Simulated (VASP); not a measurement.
Runs of VASP 6.6.1 on TcN2. The structure is that of space group Fm-3m (No. 225), or close to it. The cells are those of the table. 

```tsv
cell	gap on the mesh (eV)	pressure (GPa)
a = 3.426 Å, angles 60.0°, 3 atoms	none	-2.8
a = 3.488 Å, angles 60.0°, 3 atoms	none	(b)
a = 3.457 Å, angles 60.0°, 3 atoms	none	(a)
a = 3.395 Å, angles 60.0°, 3 atoms	none	6.1
a = 3.518 Å, angles 60.0°, 3 atoms	none	-22.7
```

Alike in all rows: task single point; level PBE+D3(BJ); potentials or basis VASP PAW PBE potentials, release 64 (Tc_pv, N); no spin polarisation; k mesh 8 × 8 × 8; cutoff (eV) 600; smearing fermi-dirac 0.1 eV.

Problem. Estimate the missing entries.

Solution. (a) -10.4; (b) -17.0.

Caveats: an odd number of electrons without spin polarisation forces a metal; a magnetic or distorted state may lie lower; the cell stands under tension (at least some runs); the cell stands under pressure (at least some runs).

A k mesh can miss the band edges, and the runs leave out spin-orbit coupling on Tc.

A gap of «none» marks levels without a gap at the run's occupations.

Cost: 5 timed runs behind this (PBE+D3(BJ) single point; inputs of 3 atoms) took 14 to 54 s of wall time each (median 19 s), on one MPI rank of Intel Xeon (Emerald Rapids) or Intel Xeon 8481C. Launch command: `mpirun -np 1 vasp_std > vasp.out`. The hosts were shared with other jobs.
